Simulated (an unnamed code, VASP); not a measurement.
# BAs: VASP beside the unnamed code

```
B As
1.0
     3.37514    0.00000    0.00000
    -1.68757    2.92296    0.00000
     0.00000    0.00000   23.80000
B As
1 1
Direct
  0.33333 0.66667 0.29412
  0.66667 0.33333 0.29412
```

Alike in both runs: functional PBE; dispersion D3(BJ); k mesh 12 × 12 × 1; occupations gaussian, width 0.03 eV; no spin polarisation.

The unnamed code relaxed the structure, and its values are those at the end. VASP's run is a single point on that final structure, the one shown.

|  | VASP | unnamed code |
| --- | --- | --- |
| version | VASP 6.6.1 | unnamed code |
| potentials or method | VASP PAW PBE potentials, release 64 (B, As) | scalar-relativistic, plane waves, PAW |
| plane-wave cutoff (eV) | 420 | 420 |
| valence electrons in the cell | 8 | 18 |

```csv
,VASP,unnamed code,unnamed code less VASP
gap on the k mesh at the Fermi level (eV),0.74,0.75,+0.010
least direct gap on the mesh (eV),0.74,0.75,+0.010
```

VASP's potentials hold 8 valence electrons a cell and the unnamed code's 18, so a difference there can come from the potentials and not from the codes. The unnamed code's warnings: slab cell height set, structure snapped to symmetry.

How long it took:

|  | VASP | unnamed code |
| --- | --- | --- |
| wall time | not given | 8.9 s |
| run on | 1 core | 2 threads |
| processor | AMD EPYC 7R13 | Intel Xeon 6975P-C (Granite Rapids) |
| launch command | `mpirun -np 1 vasp_std > vasp.out` | `dft run input.yaml --threads 2 --pin off --max-ram 5120MiB --backend cpu --events-out ev --progress --plain --runs-dir out` |

Each run was timed once on a shared host, so it is rough. The unnamed code's time covers its whole relaxation, of 4 steps. The unnamed code was a development build. These times show the scale of the cost.
